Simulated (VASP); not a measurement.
# Hf (Pm-3m) in VASP: single point with LDA

Aim: the single point of Hf with LDA.

Everything below comes from runs of VASP 6.6.1. Logs are shortened: lines on timing, memory, paths and dates and some standing lists are left out, and cuts for length are marked.

### 1 The cell of the first run

Symmetry: Pm-3m, No. 221, cubic system. Conventional cell: a = 2.824 Å, b = 2.824 Å, c = 2.824 Å, α = 90.00°, β = 90.00°, γ = 90.00°. Within 3.7 Å of Hf (site symmetry m-3m) lie 6 Hf at 2.82 Å.

This isn't the form of Hf at room conditions, which is hcp.

### 2 Single point, LDA (22.52 Å³/atom)

INCAR reads:

```
PREC     = Accurate       # precision mode
ENCUT    = 500            # plane-wave cutoff, eV
EDIFF    = 1E-6           # SCF threshold, eV
ISMEAR   = -1             # smearing method
SIGMA    = 0.1            # smearing width, eV
LREAL    = F              # projectors in reciprocal space
LASPH    = T              # aspherical terms in the spheres
NELM     = 120            # most SCF steps
ALGO     = Normal         # electronic algorithm
ISIF     = 2              # what is computed and relaxed
LWAVE    = F              # write WAVECAR
LCHARG   = F              # write CHGCAR
GGA      = CA             # functional
NBANDS   = 11             # bands
GGA_COMPAT= F
```

KPOINTS reads:

```
regular mesh
0
Gamma
  15 15 15
```

POSCAR reads:

```
Hf
1.0
    2.8238009243      0.0000000000      0.0000000000
    0.0000000000      2.8238009243      0.0000000000
    0.0000000000      0.0000000000      2.8238009243
Hf
1
Direct
    0.0000000000      0.0000000000      0.0000000000
```

Potentials or basis: VASP PAW LDA potentials, release 64 (Hf_pv).

Command:

```
> cat potpaw_LDA.64/Hf_pv/POTCAR > POTCAR
> mpirun -np 1 vasp_std > vasp.out
```

OUTCAR:

```text
PREC = Accurate
   ENCUT = 500
   EDIFF = 1E-6
   ISMEAR = -1
   LREAL = F
   LASPH = T
   NELM = 120
   ISIF = 2
   GGA = CA

 ion  position               nearest neighbor table
   1  0.000  0.000  0.000-

  LATTYP: Found a simple cubic cell.
 ALAT       =     2.8238009243

  Lattice vectors:

 A1 = (   2.8238009243,   0.0000000000,   0.0000000000)
 A2 = (   0.0000000000,   2.8238009243,   0.0000000000)
 A3 = (   0.0000000000,   0.0000000000,   2.8238009243)

Analysis of symmetry for initial positions (statically):
=====================================================================
 Subroutine PRICEL returns:
 Original cell was already a primitive cell.

 Routine SETGRP: Setting up the symmetry group for a
 simple cubic supercell.

 Subroutine GETGRP returns: Found 48 space group operations
 (whereof 48 operations were pure point group operations)
 out of a pool of 48 trial point group operations.

The static configuration has the point symmetry O_h .

Analysis of symmetry for dynamics (positions and initial velocities):
=====================================================================
 Subroutine PRICEL returns:
 Original cell was already a primitive cell.

 Routine SETGRP: Setting up the symmetry group for a
 simple cubic supercell.

 Subroutine GETGRP returns: Found 48 space group operations
 (whereof 48 operations were pure point group operations)
 out of a pool of 48 trial point group operations.

The dynamic configuration has the point symmetry O_h .

 Subroutine INISYM returns: Found 48 space group operations
 (whereof 48 operations are pure point group operations),
 and found     1 'primitive' translations

----------------------------------------------------------------------------------------

                                     Primitive cell

  volume of cell :      22.5166

  direct lattice vectors                    reciprocal lattice vectors
     2.823800924  0.000000000  0.000000000     0.354132613  0.000000000  0.000000000
     0.000000000  2.823800924  0.000000000     0.000000000  0.354132613  0.000000000
     0.000000000  0.000000000  2.823800924     0.000000000  0.000000000  0.354132613

  length of vectors
     2.823800924  2.823800924  2.823800924     0.354132613  0.354132613  0.354132613

  position of ions in fractional coordinates (direct lattice)
     0.000000000  0.000000000  0.000000000

  ion indices of the primitive-cell ions
   primitive index   ion index
                 1           1

----------------------------------------------------------------------------------------

 KPOINTS: regular mesh

Automatic generation of k-mesh.
 Grid dimensions read from file:
 generate k-points for:   15   15   15

 Generating k-lattice:

  Cartesian coordinates                     Fractional coordinates (reciprocal lattice)
     0.023608841  0.000000000  0.000000000     0.066666667  0.000000000  0.000000000
     0.000000000  0.023608841  0.000000000     0.000000000  0.066666667  0.000000000
     0.000000000  0.000000000  0.023608841     0.000000000  0.000000000  0.066666667

  Length of vectors
     0.023608841  0.023608841  0.023608841

  Shift w.r.t. Gamma in fractional coordinates (k-lattice)
     0.000000000  0.000000000  0.000000000

 Subroutine IBZKPT returns following result:
 ===========================================

 Found    120 irreducible k-points:

 Following reciprocal coordinates:
            Coordinates               Weight
  0.000000  0.000000  0.000000      1.000000
  0.066667  0.000000  0.000000      6.000000
  0.133333  0.000000  0.000000      6.000000
  0.200000  0.000000  0.000000      6.000000
  0.266667  0.000000  0.000000      6.000000
  0.333333  0.000000  0.000000      6.000000
[... 16 lines left out ...]
  0.266667  0.200000  0.000000     24.000000
  0.333333  0.200000  0.000000     24.000000
 [... further k-points ...]
   k-points           NKPTS =    120   k-points in BZ     NKDIM =    120   number of bands    NBANDS=     11
   number of dos      NEDOS =    301   number of ions     NIONS =      1
   total plane-waves  NPLWV =  13824
   dimension x,y,z NGX =    24 NGY =   24 NGZ =   24
   dimension x,y,z NGXF=    48 NGYF=   48 NGZF=   48
   ions per type =               1
   NGX,Y,Z   is equivalent  to a cutoff of  14.13, 14.13, 14.13 a.u.
   NGXF,Y,Z  is equivalent  to a cutoff of  28.26, 28.26, 28.26 a.u.
 SYSTEM =  unknown system
   PREC   = accura    normal or accurate (medium, high low for compatibility)
   ISTART =      0    job   : 0-new  1-cont  2-samecut
   ICHARG =      2    charge: 1-file 2-atom 10-const
   ISPIN  =      1    spin polarized calculation?
   LNONCOLLINEAR =      F non collinear calculations
   LSORBIT =      F    spin-orbit coupling
   LASPH  =      T    aspherical Exc in radial PAW
   ENCUT  =  500.0 eV  36.75 Ry    6.06 a.u.   5.15  5.15  5.15*2*pi/ulx,y,z
   NELM   =    120;   NELMIN=  2; NELMDL= -5     # of ELM steps
   EDIFF  = 0.1E-05   stopping-criterion for ELM
   LREAL  =      F    real-space projection
   EDIFFG = 0.1E-04   stopping-criterion for IOM
   NSW    =      0    number of steps for IOM
   IBRION =     -1    ionic relax: 0-MD 1-quasi-New 2-CG
   NFREE  =      0    steps in history (QN), initial steepest desc. (CG)
   ISIF   =      2    stress and relaxation
   ISYM   =      2    0-nonsym 1-usesym 2-fastsym
   POTIM  = 0.5000    time-step for ionic-motion
   TEBEG  =    0.0;   TEEND  =   0.0 temperature during run
   PSTRESS=    0.0 pullay stress
   NELECT =      10.0000    total number of electrons
   NUPDOWN=      -1.0000    fix difference up-down
   EMIN   =  10.00;   EMAX   =-10.00  energy-range for DOS
   EFERMI =   0.00;   METHOD = LEGACY
   ISMEAR =    -1;   SIGMA  =   0.10  broadening in eV -4-tet -1-fermi 0-gaus
   EFERMI_NEDOS =   21; number of points for ismear=-14 and -15
   IALGO  =     38    algorithm
   IMIX   =      4    mixing-type and parameters
     AMIX     =   0.40;   BMIX     =  1.00
     AMIX_MAG =   1.60;   BMIX_MAG =  1.00
  volume/ion in A,a.u.               =      22.52       151.95
  Fermi-wavevector in a.u.,A,eV,Ry     =   1.249034  2.360331 21.226241  1.560085
  Thomas-Fermi vector in A             =   2.383093
   LORBIT       =      0    0 simple, 1 ext, 2 COOP (PROOUT), +10 PAW based schemes
   GGA     = CA    functional components
   LHFCALC =     F    Hartree Fock is set to
   AEXX    =    0.0000 exact exchange contribution
   IVDW    =     0    specifies the selected vdW correction
   LEPSILON=     F    determine dielectric tensor
   LRPA    =     F    only Hartree local field effects (RPA)
 non-spin polarized calculation
  energy-cutoff  :      500.00
  volume of cell :       22.52
 maximum number of plane-waves:       588
 NGX is ok and might be reduce to    24

 number of electron      10.0000000 magnetization

 number of electron       9.9999999 magnetization

 Free energy of the ion-electron system (eV)
  ---------------------------------------------------
  ext. energy  EPLUGINS =         0.00000000
  ---------------------------------------------------
  free energy    TOTEN  =        -9.68685159 eV

  energy without entropy =       -9.63362368  energy(sigma->0) =       -9.66023763

 E-fermi :   4.2756     XC(G=0): -11.3358

 val. band max:        4.2660315849   @ k =   0.4000   0.2000   0.2000
 cond. band min:       4.2907210276   @ k =   0.4667   0.2667   0.2000
 fundamental gap:      0.0246894427
 Fermi energy:         4.2756260677

 k-point     1 :       0.0000    0.0000    0.0000
  band No.  band energies     occupation
      1     -25.2058      2.00000
      2     -25.2058      2.00000
      3     -25.2058      2.00000
      4      -2.3968      2.00000
      5       2.6160      2.00000
      6       2.6160      2.00000
      7      11.3655      0.00000
      8      11.3655      0.00000
      9      11.3655      0.00000
     10      16.7321      0.00000
     11      18.0619      0.00000

 k-point     2 :       0.0667    0.0000    0.0000
  band No.  band energies     occupation
      1     -25.2648      2.00000
      2     -25.2009      2.00000
      3     -25.2009      2.00000
      4      -2.2661      2.00000
      5       2.6535      2.00000
      6       2.7466      2.00000
      7      11.0841      0.00000
      8      11.0841      0.00000
      9      11.3832      0.00000
     10      16.7273      0.00000
     11      17.3858      0.00000

 k-point     3 :       0.1333    0.0000    0.0000
  band No.  band energies     occupation
      1     -25.4289      2.00000
      2     -25.1870      2.00000
      3     -25.1870      2.00000
      4      -1.8967      2.00000
      5       2.7617      2.00000
      6       3.1224      1.99998
      7      10.4029      0.00000
      8      10.4029      0.00000
      9      11.4337      0.00000
     10      16.0385      0.00000
     11      16.7463      0.00000

 k-point     4 :       0.2000    0.0000    0.0000
  band No.  band energies     occupation
      1     -25.6635      2.00000
      2     -25.1664      2.00000
      3     -25.1664      2.00000
      4      -1.3471      2.00000
      5       2.9277      2.00000
      6       3.6779      1.99494
      7       9.5894      0.00000
      8       9.5894      0.00000
      9      11.5092      0.00000
     10      14.7741      0.00000
     11      16.7406      0.00000

 k-point     5 :       0.2667    0.0000    0.0000
  band No.  band energies     occupation
      1     -25.9233      2.00000
      2     -25.1427      2.00000
      3     -25.1427      2.00000
      4      -0.6897      2.00000
      5       3.1291      1.99998
      6       4.2604      1.07588
      7       8.8190      0.00000
      8       8.8190      0.00000
      9      11.5978      0.00000
     10      13.9056      0.00000
     11      16.7398      0.00000
[... 211 lines left out ...]
 k-point    21 :       0.4667    0.1333    0.0000
  band No.  band energies     occupation
      1     -26.4134      2.00000
      2     -25.3027      2.00000
      3     -25.0742      2.00000
      4       1.6090      2.00000
      5       3.7222      1.99213
      6       4.1405      1.58876
      7       7.6372      0.00000
      8       7.9026      0.00000
      9      11.0045      0.00000
     10      14.8675      0.00000
     11      16.7404      0.00000

 k-point    22 :       0.2000    0.2000    0.0000
  band No.  band energies     occupation
      1     -25.6352      2.00000
      2     -25.5960      2.00000
      3     -25.1277      2.00000
      4      -0.3249      2.00000
      5       3.5299      1.99885
      6       4.4431      0.31557
      7       7.6631      0.00000
      8       9.5528      0.00000
      9      10.1152      0.00000
     10      16.5111      0.00000
     11      16.6243      0.00000

 k-point    23 :       0.2667    0.2000    0.0000
  band No.  band energies     occupation
      1     -25.8723      2.00000
      2     -25.5852      2.00000
      3     -25.1044      2.00000
      4       0.2917      2.00000
      5       3.6771      1.99498
      6       4.9546      0.00225
      7       7.1769      0.00000
      8       9.0055      0.00000
      9      10.0488      0.00000
     10      15.4592      0.00000
     11      16.7276      0.00000

 k-point    24 :       0.3333    0.2000    0.0000
  band No.  band energies     occupation
      1     -26.1072      2.00000
      2     -25.5583      2.00000
      3     -25.0820      2.00000
      4       0.9378      2.00000
      5       3.6789      1.99489
      6       5.0363      0.00099
      7       7.4024      0.00000
      8       8.4229      0.00000
      9      10.1412      0.00000
     10      14.7613      0.00000
     11      16.7337      0.00000

 [... further k-points ...]
[... 5 lines left out ...]
  --------------------------------------------------------------------------------------
  -------------------------------------------------------------------------------------
  Total       -0.0089901     -0.0089901     -0.0089901     -0.0000000     -0.0000000      0.0000000
  in kB       -0.6396956     -0.6396956     -0.6396956     -0.0000000     -0.0000000      0.0000000
  external PRESSURE =      -0.6396956 kB  Pullay stress =       0.0000000 kB

 VOLUME and BASIS-vectors are now :
 -----------------------------------------------------------------------------
  energy-cutoff  :      500.00
  volume of cell :       22.52
      direct lattice vectors                 reciprocal lattice vectors
     2.823800924  0.000000000  0.000000000     0.354132613  0.000000000  0.000000000
     0.000000000  2.823800924  0.000000000     0.000000000  0.354132613  0.000000000
     0.000000000  0.000000000  2.823800924     0.000000000  0.000000000  0.354132613

 POSITION                                       TOTAL-FORCE (eV/Angst)
 -----------------------------------------------------------------------------------
      0.00000      0.00000      0.00000         0.000000      0.000000      0.000000
 -----------------------------------------------------------------------------------
    total drift:                                0.000000     -0.000000      0.000000

  FREE ENERGIE OF THE ION-ELECTRON SYSTEM (eV)
  ---------------------------------------------------
  free  energy   TOTEN  =        -9.6868515856 eV

  energy  without entropy=       -9.6336236779  energy(sigma->0) =       -9.66023763
```

It took 18 s on 1 thread of Intel Xeon 8481C, shared host; peak memory 0.15 GiB.

What came out:

| Item | Value |
| --- | --- |
| Free energy | -9.6869 eV |
| Pressure | -0.1 GPa |
| Band gap on the k mesh | zero (bands 5 and 6 overlap by 2.61 eV) |

Levels at points of the mesh, in eV from the Fermi level:
```tsv
k point	band 3	band 4	band 5	band 6	band 7	band 8
(0.00, 0.00, 0.00)	-29.48	-6.67	-1.66	-1.66	7.09	7.09
```

Caveat: spin-orbit coupling is left out, which moves the levels of the heavy elements.

The gap in the log of VASP goes by the Fermi energy; the results here count the filled bands.